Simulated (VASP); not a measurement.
# ZrVGa (P4/nmm) in VASP: single point with r2SCAN

Aim: the single point of ZrVGa with r2SCAN.

Program: VASP 6.6.1. These are calculated values, not measurements. Logs are shortened: lines on timing, memory, paths and dates and some standing lists are left out, and cuts for length are marked.

## 1. The cell of the first run

Symmetry: P4/nmm, No. 129, tetragonal system. The conventional cell has a = 3.771 Å, b = 3.771 Å, c = 7.360 Å, α = 90.00°, β = 90.00°, γ = 90.00°. Within 3.5 Å of V (site symmetry -4m2) lie 4 Ga at 2.66 Å and 4 V at 2.67 Å and 4 Zr at 3.25 Å. Within 3.8 Å of Zr (site symmetry 4mm) lie 5 Ga at 2.78 to 2.83 Å and 4 V at 3.25 Å and 8 Zr at 3.37 to 3.77 Å. Within 3.5 Å of Ga (site symmetry 4mm) lie 4 V at 2.66 Å and 5 Zr at 2.78 to 2.83 Å.

## 2. Single point, r2SCAN

Contents of POSCAR:

```
ZrVGa
1.0
    3.7709250000      0.0000000000      0.0000000000
    0.0000000000      3.7709250000      0.0000000000
    0.0000000000      0.0000000000      7.3601930000
V Zr Ga
2 2 2
Direct
    0.0000000000      0.0000000000      0.0000000000
    0.5000000000      0.5000000000      0.0000000000
    0.5000000000      0.0000000000      0.6400000000
    0.0000000000      0.5000000000      0.3600000000
    0.5000000000      0.0000000000      0.2550000000
    0.0000000000      0.5000000000      0.7450000000
```

Contents of INCAR.step1:

```
SYSTEM = ZrVGa
ALGO     = Normal         ! electronic algorithm
EDIFF    = 1E-4           ! SCF threshold, eV
ENCUT    = 520            ! plane-wave cutoff, eV
GGA      = PE             ! functional
ISMEAR   = 0              ! smearing method
LASPH    = .TRUE.         ! aspherical terms in the spheres
LCHARG   = .FALSE.        ! write CHGCAR
LREAL    = .FALSE.        ! projectors in reciprocal space
LWAVE    = .TRUE.         ! write WAVECAR
NBANDS   = 47             ! bands
NELM     = 80             ! most SCF steps
PREC     = Accurate       ! precision mode
SIGMA    = 0.1036         ! smearing width, eV
```

Contents of INCAR.step2:

```
SYSTEM = ZrVGa
ALGO     = Normal         ! electronic algorithm
EDIFF    = 1E-7           ! SCF threshold, eV
ENCUT    = 520            ! plane-wave cutoff, eV
ISIF     = 2              ! what is computed and relaxed
ISMEAR   = 0              ! smearing method
ISTART   = 1            
LASPH    = .TRUE.         ! aspherical terms in the spheres
LCHARG   = .FALSE.        ! write CHGCAR
LMIXTAU  = .TRUE.       
LREAL    = .FALSE.        ! projectors in reciprocal space
LWAVE    = .FALSE.        ! write WAVECAR
METAGGA  = R2SCAN         ! meta-GGA
NBANDS   = 47             ! bands
NELM     = 80             ! most SCF steps
PREC     = Accurate       ! precision mode
SIGMA    = 0.1036         ! smearing width, eV
```

Contents of KPOINTS:

```
k-points
0
G
  9 9 5
  0 0 0
```

Potentials or basis: VASP PAW PBE potentials, release 64 (V_sv, Zr_sv, Ga_d).

Run with:

```console
cat potpaw_PBE.64/V_sv/POTCAR potpaw_PBE.64/Zr_sv/POTCAR potpaw_PBE.64/Ga_d/POTCAR > POTCAR
cp INCAR.step1 INCAR
mpirun -np 1 vasp_std > vasp.out
cp INCAR.step2 INCAR
mpirun -np 1 vasp_std > vasp.out
```

OUTCAR:

```text
SYSTEM = ZrVGa
   EDIFF = 1E-7
   ENCUT = 520
   ISIF = 2
   ISMEAR = 0
   ISTART = 1
   LASPH = .TRUE.
   LREAL = .FALSE.
   METAGGA = R2SCAN
   NELM = 80
   PREC = Accurate

 ion  position               nearest neighbor table
   1  0.000  0.000  0.000-   5 2.66   6 2.66   6 2.66   5 2.66   2 2.67   2 2.67   2 2.67   2 2.67
                             3 3.25   3 3.25   4 3.25   4 3.25
   2  0.500  0.500  0.000-   5 2.66   6 2.66   5 2.66   6 2.66   1 2.67   1 2.67   1 2.67   1 2.67
                             3 3.25   4 3.25   3 3.25   4 3.25
   3  0.500  0.000  0.640-   6 2.78   6 2.78   6 2.78   6 2.78   5 2.83   1 3.25   1 3.25   2 3.25
                             2 3.25   4 3.37   4 3.37   4 3.37   4 3.37
   4  0.000  0.500  0.360-   5 2.78   5 2.78   5 2.78   5 2.78   6 2.83   1 3.25   2 3.25   2 3.25
                             1 3.25   3 3.37   3 3.37   3 3.37   3 3.37
   5  0.500  0.000  0.255-   1 2.66   2 2.66   2 2.66   1 2.66   4 2.78   4 2.78   4 2.78   4 2.78
                             3 2.83
   6  0.000  0.500  0.745-   1 2.66   2 2.66   1 2.66   2 2.66   3 2.78   3 2.78   3 2.78   3 2.78
                             4 2.83

  LATTYP: Found a simple tetragonal cell.
 ALAT       =     3.7709250000
 C/A-ratio  =     1.9518269390

  Lattice vectors:

 A1 = (   3.7709250000,   0.0000000000,   0.0000000000)
 A2 = (   0.0000000000,   3.7709250000,   0.0000000000)
 A3 = (   0.0000000000,   0.0000000000,   7.3601930000)

Analysis of symmetry for initial positions (statically):
=====================================================================
 Subroutine PRICEL returns:
 Original cell was already a primitive cell.

 Routine SETGRP: Setting up the symmetry group for a
 simple tetragonal supercell.

 Subroutine GETGRP returns: Found 16 space group operations
 (whereof  8 operations were pure point group operations)
 out of a pool of 16 trial point group operations.

The static configuration has the point symmetry D_2d.
 The point group associated with its full space group is D_4h.

Analysis of symmetry for dynamics (positions and initial velocities):
=====================================================================
 Subroutine PRICEL returns:
 Original cell was already a primitive cell.

 Routine SETGRP: Setting up the symmetry group for a
 simple tetragonal supercell.

 Subroutine GETGRP returns: Found 16 space group operations
 (whereof  8 operations were pure point group operations)
 out of a pool of 16 trial point group operations.

The dynamic configuration has the point symmetry D_2d.
 The point group associated with its full space group is D_4h.

 Subroutine INISYM returns: Found 16 space group operations
 (whereof  8 operations are pure point group operations),
 and found     1 'primitive' translations

----------------------------------------------------------------------------------------

                                     Primitive cell

  volume of cell :     104.6610

  direct lattice vectors                    reciprocal lattice vectors
     3.770925000  0.000000000  0.000000000     0.265186924  0.000000000  0.000000000
     0.000000000  3.770925000  0.000000000     0.000000000  0.265186924  0.000000000
     0.000000000  0.000000000  7.360193000     0.000000000  0.000000000  0.135866002

  length of vectors
     3.770925000  3.770925000  7.360193000     0.265186924  0.265186924  0.135866002

  position of ions in fractional coordinates (direct lattice)
     0.000000000  0.000000000  0.000000000
     0.500000000  0.500000000  0.000000000
     0.500000000  0.000000000  0.640000000
     0.000000000  0.500000000  0.360000000
     0.500000000  0.000000000  0.255000000
     0.000000000  0.500000000  0.745000000

  ion indices of the primitive-cell ions
   primitive index   ion index
                 1           1
                 2           2
                 3           3
                 4           4
                 5           5
                 6           6

----------------------------------------------------------------------------------------

 KPOINTS: k-points

Automatic generation of k-mesh.
 Grid dimensions read from file:
 generate k-points for:    9    9    5

 Generating k-lattice:

  Cartesian coordinates                     Fractional coordinates (reciprocal lattice)
     0.029465214  0.000000000  0.000000000     0.111111111  0.000000000  0.000000000
     0.000000000  0.029465214  0.000000000     0.000000000  0.111111111  0.000000000
     0.000000000  0.000000000  0.027173200     0.000000000  0.000000000  0.200000000

  Length of vectors
     0.029465214  0.029465214  0.027173200

  Shift w.r.t. Gamma in fractional coordinates (k-lattice)
     0.000000000  0.000000000  0.000000000

 Subroutine IBZKPT returns following result:
 ===========================================

 Found     45 irreducible k-points:

 Following reciprocal coordinates:
            Coordinates               Weight
  0.000000  0.000000  0.000000      1.000000
  0.111111  0.000000  0.000000      4.000000
  0.222222  0.000000  0.000000      4.000000
  0.333333  0.000000  0.000000      4.000000
  0.444444  0.000000  0.000000      4.000000
  0.111111  0.111111  0.000000      4.000000
[... 16 lines left out ...]
  0.333333  0.111111  0.200000     16.000000
  0.444444  0.111111  0.200000     16.000000
 [... further k-points ...]
   k-points           NKPTS =     45   k-points in BZ     NKDIM =     45   number of bands    NBANDS=     47
   number of dos      NEDOS =    301   number of ions     NIONS =      6
   total plane-waves  NPLWV =  43904
   dimension x,y,z NGX =    28 NGY =   28 NGZ =   56
   dimension x,y,z NGXF=    56 NGYF=   56 NGZF=  112
   ions per type =               2   2   2
   NGX,Y,Z   is equivalent  to a cutoff of  12.34, 12.34, 12.65 a.u.
   NGXF,Y,Z  is equivalent  to a cutoff of  24.69, 24.69, 25.30 a.u.
 SYSTEM =  ZrVGa
   PREC   = accura    normal or accurate (medium, high low for compatibility)
   ISTART =      1    job   : 0-new  1-cont  2-samecut
   ICHARG =      0    charge: 1-file 2-atom 10-const
   ISPIN  =      1    spin polarized calculation?
   LNONCOLLINEAR =      F non collinear calculations
   LSORBIT =      F    spin-orbit coupling
   LASPH  =      T    aspherical Exc in radial PAW
   ENCUT  =  520.0 eV  38.22 Ry    6.18 a.u.   7.01  7.01 13.69*2*pi/ulx,y,z
   NELM   =     80;   NELMIN=  2; NELMDL=  0     # of ELM steps
   EDIFF  = 0.1E-06   stopping-criterion for ELM
   LREAL  =      F    real-space projection
   EDIFFG = 0.1E-05   stopping-criterion for IOM
   NSW    =      0    number of steps for IOM
   IBRION =     -1    ionic relax: 0-MD 1-quasi-New 2-CG
   NFREE  =      0    steps in history (QN), initial steepest desc. (CG)
   ISIF   =      2    stress and relaxation
   ISYM   =      2    0-nonsym 1-usesym 2-fastsym
   POTIM  = 0.5000    time-step for ionic-motion
   TEBEG  =    0.0;   TEEND  =   0.0 temperature during run
   PSTRESS=    0.0 pullay stress
   NELECT =      76.0000    total number of electrons
   NUPDOWN=      -1.0000    fix difference up-down
   EMIN   =  10.00;   EMAX   =-10.00  energy-range for DOS
   EFERMI =   0.00;   METHOD = LEGACY
   ISMEAR =     0;   SIGMA  =   0.10  broadening in eV -4-tet -1-fermi 0-gaus
   EFERMI_NEDOS =   21; number of points for ismear=-14 and -15
   IALGO  =     38    algorithm
   IMIX   =      4    mixing-type and parameters
     AMIX     =   0.40;   BMIX     =  1.00
     AMIX_MAG =   1.60;   BMIX_MAG =  1.00
  volume/ion in A,a.u.               =      17.44       117.71
  Fermi-wavevector in a.u.,A,eV,Ry     =   1.471469  2.780673 29.459609  2.165220
  Thomas-Fermi vector in A             =   2.586601
   LORBIT       =      0    0 simple, 1 ext, 2 COOP (PROOUT), +10 PAW based schemes
   METAGGA = R2SCAN    functional components
   LHFCALC =     F    Hartree Fock is set to
   AEXX    =    0.0000 exact exchange contribution
   IVDW    =     0    specifies the selected vdW correction
   LEPSILON=     F    determine dielectric tensor
   LRPA    =     F    only Hartree local field effects (RPA)
 non-spin polarized calculation
 Gauss-broadening in eV      SIGMA  =   0.10
  energy-cutoff  :      520.00
  volume of cell :      104.66
 maximum number of plane-waves:      2840
   NGX = 15   NGY = 15   NGZ = 27

 number of electron      76.0000039 magnetization

 Free energy of the ion-electron system (eV)
  ---------------------------------------------------
  ext. energy  EPLUGINS =         0.00000000
  ---------------------------------------------------
  free energy    TOTEN  =       -99.31993089 eV

  energy without entropy =      -99.29204901  energy(sigma->0) =      -99.30598995

 E-fermi :   8.0947     XC(G=0): -12.9015

 val. band max:        8.0881478844   @ k =   0.1111   0.1111   0.2000
 cond. band min:       8.1151226886   @ k =   0.3333   0.3333   0.2000
 fundamental gap:      0.0269748041
 Fermi energy:         8.0947388184

 k-point     1 :       0.0000    0.0000    0.0000
  band No.  band energies     occupation
      1     -58.4246      2.00000
      2     -58.2962      2.00000
      3     -42.0416      2.00000
      4     -41.9864      2.00000
      5     -31.2708      2.00000
      6     -31.2707      2.00000
[... 39 lines left out ...]
     46      11.1395      0.00000
     47      11.1395      0.00000

 k-point     2 :       0.1111    0.0000    0.0000
  band No.  band energies     occupation
      1     -58.4207      2.00000
      2     -58.3000      2.00000
      3     -42.0391      2.00000
      4     -41.9872      2.00000
      5     -31.2595      2.00000
      6     -31.2579      2.00000
[... 39 lines left out ...]
     46      11.0241      0.00000
     47      11.0362      0.00000

 k-point     3 :       0.2222    0.0000    0.0000
  band No.  band energies     occupation
      1     -58.4094      2.00000
      2     -58.3110      2.00000
      3     -42.0322      2.00000
      4     -41.9899      2.00000
      5     -31.2265      2.00000
      6     -31.2207      2.00000
[... 1039 lines left out ...]
     46      10.8057      0.00000
     47      11.2907      0.00000

 k-point    24 :       0.4444    0.1111    0.2000
  band No.  band energies     occupation
      1     -58.3704      2.00000
      2     -58.3494      2.00000
      3     -42.0109      2.00000
      4     -42.0018      2.00000
      5     -31.1902      2.00000
      6     -31.1212      2.00000
[... 39 lines left out ...]
     46      10.7836      0.00000
     47      11.5406      0.00000

 [... further k-points ...]

------------------------ aborting loop because EDIFF is reached ----------------------------------------

  FORCE on cell =-STRESS in cart. coord.  units (eV):
  Direction    XX          YY          ZZ          XY          YZ          ZX
  --------------------------------------------------------------------------------------
  -------------------------------------------------------------------------------------
  Total       -2.0187702     -2.0187702     -0.1122689      0.0000000      0.0000000      0.0000000
  in kB      -30.9038421    -30.9038421     -1.7186411      0.0000000      0.0000000      0.0000000
  external PRESSURE =     -21.1754418 kB  Pullay stress =       0.0000000 kB

 VOLUME and BASIS-vectors are now :
 -----------------------------------------------------------------------------
  energy-cutoff  :      520.00
  volume of cell :      104.66
      direct lattice vectors                 reciprocal lattice vectors
     3.770925000  0.000000000  0.000000000     0.265186924  0.000000000  0.000000000
     0.000000000  3.770925000  0.000000000     0.000000000  0.265186924  0.000000000
     0.000000000  0.000000000  7.360193000     0.000000000  0.000000000  0.135866002

 POSITION                                       TOTAL-FORCE (eV/Angst)
 -----------------------------------------------------------------------------------
      0.00000      0.00000      0.00000        -0.000000     -0.000000      0.000000
      1.88546      1.88546      0.00000         0.000000      0.000000      0.000000
      1.88546      0.00000      4.71052        -0.000000     -0.000000      0.617449
      0.00000      1.88546      2.64967        -0.000000      0.000000     -0.617449
      1.88546      0.00000      1.87685        -0.000000      0.000000     -0.403865
      0.00000      1.88546      5.48334        -0.000000      0.000000      0.403865
 -----------------------------------------------------------------------------------
    total drift:                                0.000000      0.000000      0.000000

  FREE ENERGIE OF THE ION-ELECTRON SYSTEM (eV)
  ---------------------------------------------------
  free  energy   TOTEN  =       -99.3199308910 eV

  energy  without entropy=      -99.2920490090  energy(sigma->0) =      -99.30598995
```

Run time: 9.3 min. Hardware: 1 thread of Intel Xeon Platinum 8488C (Sapphire Rapids), shared host; peak memory 0.35 GiB.

What came out:

| Item | Value |
| --- | --- |
| Free energy | -99.3199 eV |
| Pressure | -2.1 GPa |
| Largest force | 0.617 eV/Å |
| Band gap on the k mesh | zero (bands 38 and 39 overlap by 1.43 eV) |

Forces in eV/Å, atoms in the order of the input:
```
V    0.000  0.000  0.000
V    0.000  0.000  0.000
Zr   0.000  0.000  0.617
Zr   0.000  0.000 -0.617
Ga   0.000  0.000 -0.404
Ga   0.000  0.000  0.404
```

Stress tensor (GPa, compression positive):
```
-3.09  0.00  0.00
 0.00 -3.09  0.00
 0.00  0.00 -0.17
```

Caveat: the PAW data sets were made with another functional, which shifts forces and pressure a little.

The gap in the log of VASP goes by the Fermi energy; the results here count the filled bands.